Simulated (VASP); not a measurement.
The system is Y.

```
Y
1.0
     3.03924    0.00000    0.00000
     0.00000    3.03924    0.00000
     0.00000    0.00000    3.83910
Y
1
Direct
  0.50000 0.50000 0.50000
```

The cell was generated, and may not be a known phase.

- Program: VASP 6.6.1
- Task: relaxation of cell and atoms
- Functional: PBE
- Potentials or basis: VASP PAW PBE potentials, release 64 (Y_sv)
- Cutoff: 500 eV
- k mesh: 6 × 6 × 4
- Occupations: gaussian, width 0.1 eV
- Spin: no spin polarisation

At the start: pressure 1.6 GPa; volume 35.46 Å³/atom.

Question: Where does the relaxation end?

Answer: Over 13 steps the energy falls by 195.8 meV/atom and the volume is 34.42 Å³/atom (-2.9 %); space group P4/mmm (No. 123, to 0.1 Å) before and after.

The path:
```tsv
step	energy change (eV)	largest force (eV/Å)	pressure (GPa)	volume (Å³)
1	0.0000	0.0000	1.56	35.46
2	-0.1537	0.0000	-1.70	37.00
3	-0.1581	0.0000	-1.69	37.17
4	-0.1671	0.0000	-1.66	37.48
5	-0.1725	0.0000	-1.96	37.98
6	-0.1705	0.0000	-1.67	37.65
7	-0.1741	0.0000	-1.82	37.84
8	-0.1935	0.0000	-0.64	35.39
9	-0.1937	0.0000	0.45	33.71
10	-0.1955	0.0000	-0.21	34.61
11	-0.1955	0.0000	-0.11	34.45
12	-0.1955	0.0000	-0.15	34.51
13	-0.1958	0.0000	-0.08	34.42
```

Final structure:
```
Y
1.0
     3.32414    0.00000    0.00000
     0.00000    3.32414    0.00000
     0.00000    0.00000    3.11503
Y
1
Direct
  0.50000 0.50000 0.50000
```

Caveat: the k points lie up to 0.50 Å⁻¹ apart in the final cell, too coarse for converged energies and pressures of a metal; a cell axis changed by over 15 % at a fixed basis, so the end point is rough.

The PBE cell relaxation behind this needed 3 min of wall time on one MPI rank of Intel Xeon 8481C. Launch command: `mpirun -np 1 vasp_std > vasp.out`. The host was shared, so the time is rough.
